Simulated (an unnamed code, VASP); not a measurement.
C in VASP and in the unnamed code

The input INCAR:

```
SYSTEM = C
PREC     = Accurate       ! precision mode
ENCUT    = 520            ! plane-wave cutoff, eV
EDIFF    = 1E-7           ! SCF threshold, eV
ISMEAR   = 1              ! smearing method
SIGMA    = 0.05           ! smearing width, eV
LREAL    = .False.        ! projectors in reciprocal space
LASPH    = .True.         ! aspherical terms in the spheres
NELM     = 80             ! most SCF steps
ALGO     = Normal         ! electronic algorithm
ISIF     = 2              ! what is computed and relaxed
LWAVE    = .False.        ! write WAVECAR
LCHARG   = .False.        ! write CHGCAR
GGA      = CA             ! functional
NBANDS   = 36             ! bands
```

Contents of KPOINTS:

```
regular mesh
0
Gamma
  10 10 2
  0 0 0
```

The input POSCAR:

```
C
1.0
    1.7834000000     -1.7834000000      0.0000000000
    1.7834000000      0.0000000000     -1.7834000000
   10.1058144400      5.6474927800      5.6474927800
C
12
Direct
    0.4409534733      0.4409534733      0.2708666667
   -0.0868298600     -0.0868298600      0.1042000000
   -0.0312631933     -0.0312631933      0.4375333333
    0.0243034733      0.0243034733      0.7708666667
    0.4965201400      0.4965201400      0.6042000000
   -0.4479131933     -0.4479131933      0.9375333333
    0.3367909733      0.3367909733      0.3958666667
    0.8090076400      0.8090076400      0.2292000000
   -0.1354256933     -0.1354256933      0.5625333333
   -0.0798590267     -0.0798590267      0.8958666667
   -0.6076423600     -0.6076423600      0.7292000000
    0.2812243067      0.2812243067      0.0625333333
```

Input for the unnamed code:

```yaml
crystal:
  lattice:
    - [1.7834, -1.7834, 0.0]
    - [1.7834, 0.0, -1.7834]
    - [10.10581444, 5.64749278, 5.64749278]
  atoms:
    - { symbol: C, position: [0.4409534733, 0.4409534733, 0.2708666667] }
    - { symbol: C, position: [-0.08682986, -0.08682986, 0.1042] }
    - { symbol: C, position: [-0.0312631933, -0.0312631933, 0.4375333333] }
    - { symbol: C, position: [0.0243034733, 0.0243034733, 0.7708666667] }
    - { symbol: C, position: [0.49652014, 0.49652014, 0.6042] }
    - { symbol: C, position: [-0.4479131933, -0.4479131933, 0.9375333333] }
    - { symbol: C, position: [0.3367909733, 0.3367909733, 0.3958666667] }
    - { symbol: C, position: [0.80900764, 0.80900764, 0.2292] }
    - { symbol: C, position: [-0.1354256933, -0.1354256933, 0.5625333333] }
    - { symbol: C, position: [-0.0798590267, -0.0798590267, 0.8958666667] }
    - { symbol: C, position: [-0.60764236, -0.60764236, 0.7292] }
    - { symbol: C, position: [0.2812243067, 0.2812243067, 0.0625333333] }
basis:
  ecutwfc: 420
kpoints:
  mp_grid: { grid: [10, 10, 2] }
hamiltonian:
  xc: lda
scf:
  occupations: { method: cold, width: 0.1 }
output:
  forces: true
  eigenvalues: true
  stress: true
```

Alike in both runs: task single point; functional LDA; k mesh 10 × 10 × 2; no spin polarisation.

|  | VASP | unnamed code |
| --- | --- | --- |
| version | VASP 6.6.1 | unnamed code |
| potentials or method | VASP PAW LDA potentials, release 64 (C) | scalar-relativistic, plane waves, PAW |
| plane-wave cutoff (eV) | 520 | 420 |
| occupations | methfessel-paxton of order 1, width 0.05 eV | cold, width 0.1 eV |
| valence electrons in the cell | 48 | 48 |

```csv
,VASP,unnamed code,unnamed code less VASP
gap on the k mesh at the Fermi level (eV),0.75,0.75,+0.003
pressure (GPa),-11.1,-12.6,-1.45
"traceless stress, the component that is largest in VASP (GPa)",15.41,15.43,+0.020
rms of the force components (eV/Å),1.103,1.107,+0.0040
```

LDA's correlation is that of Perdew and Zunger in VASP and of Perdew and Wang (1992) in the unnamed code. Atom by atom the forces differ by 0.007 eV/Å (rms over components).

Time and hardware:

|  | VASP | unnamed code |
| --- | --- | --- |
| wall time | not given | 2.3 s |
| run on | 1 core | 2 threads |
| processor | Intel Xeon Platinum 8488C (Sapphire Rapids) | Intel Xeon 6975P-C (Granite Rapids) |
| launch command | `mpirun -np 1 vasp_std > vasp.out` | `dft run input.yaml --threads 2 --pin off --max-ram 5120MiB --backend cpu --events-out ev --progress --plain --runs-dir out` |

Each run was timed once on a shared host, so it is rough. A time includes anything else that the run computed. The unnamed code was a development build. These times show the scale of the cost.
